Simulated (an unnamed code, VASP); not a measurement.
**SiGe in VASP and in the unnamed code**

The input INCAR:

```
SYSTEM = SiGe
PREC = Accurate
ENCUT = 410
EDIFF = 1E-6
ISMEAR = 0
SIGMA = 0.1
LREAL = .FALSE.
LASPH = .TRUE.
NELM = 120
ALGO = Normal
ISIF = 2
LWAVE = .FALSE.
LCHARG = .FALSE.
LDIPOL = .TRUE.
IDIPOL = 3
DIPOL = 0.5 0.5 0.459
GGA = PE
IVDW = 12
NBANDS = 16
GGA_COMPAT = .FALSE.
NELMDL = -8
```

Contents of KPOINTS:

```
Automatic mesh
0
G
  9 9 1
  0 0 0
```

POSCAR

```
SiGe
1.0
    3.9009298307      0.0000000000      0.0000000000
   -1.9504649153      3.3783043318      0.0000000000
    0.0000000000      0.0000000000     18.4848148532
Si Ge
1 1
Direct
    0.0000000000      1.0000000000      0.4752449469
    0.3333333333      0.6666666667      0.4434345432
```

Input for the unnamed code:

```yaml
crystal:
  lattice:
    - [3.9009297859, 0.0, 0.0]
    - [-1.9504648929, 3.378304293, 0.0]
    - [0.0, 0.0, 18.4848148707]
  atoms:
    - { symbol: Si, position: [0.0, 1.0, 0.4752449474] }
    - { symbol: Ge, position: [0.3333333333, 0.6666666667, 0.4434345426] }
basis:
  ecutwfc: 420
kpoints:
  mp_grid: { grid: [9, 9, 1] }
hamiltonian:
  xc: pbe
  pseudopotentials: { kind: paw, paw: { folder: soft_1 } }
  dispersion: d3bj
scf:
  occupations: { method: gaussian, width: 0.1 }
output:
  forces: true
  eigenvalues: true
efield:
  axis: 3
  dipole_correction: true
  ramp_width: 0.04
```

Alike in both runs: task single point; functional PBE; dispersion D3(BJ); k mesh 9 × 9 × 1; occupations gaussian, width 0.1 eV; no spin polarisation.

|  | VASP | unnamed code |
| --- | --- | --- |
| version | VASP 6.6.1 | unnamed code |
| potentials or method | VASP PAW PBE potentials, release 64 (Si, Ge_d), cutoff 410 eV | scalar-relativistic, plane waves, PAW |
| valence electrons in the cell | 18 | 18 |

|  | VASP | unnamed code | unnamed code less VASP |
| --- | --- | --- | --- |
| gap on the k mesh at the Fermi level (eV) | 0.01 | 0.01 | +0.002 |
| least direct gap on the mesh (eV) | 0.01 | 0.01 | +0.002 |
| rms of the force components (eV/Å) | 0.014 | 0.019 | +0.0047 |

Atom by atom the forces differ by 0.005 eV/Å (rms over components).

Cost of the runs:

|  | VASP | unnamed code |
| --- | --- | --- |
| wall time | not given | 3.2 s |
| run on | 1 core | 1 thread |
| processor | Intel Xeon 6975P-C (Granite Rapids) | Arm Neoverse V2 |
| launch command | `mpirun -np 1 vasp_std > vasp.out` | `dft run input.yaml --threads 1 --pin off --max-ram 3072MiB --backend cpu --events-out ev --progress --plain --runs-dir out` |

Each time is that of a single run on a shared host, so it is rough. A time includes anything else that the run computed. The unnamed code was a development build.
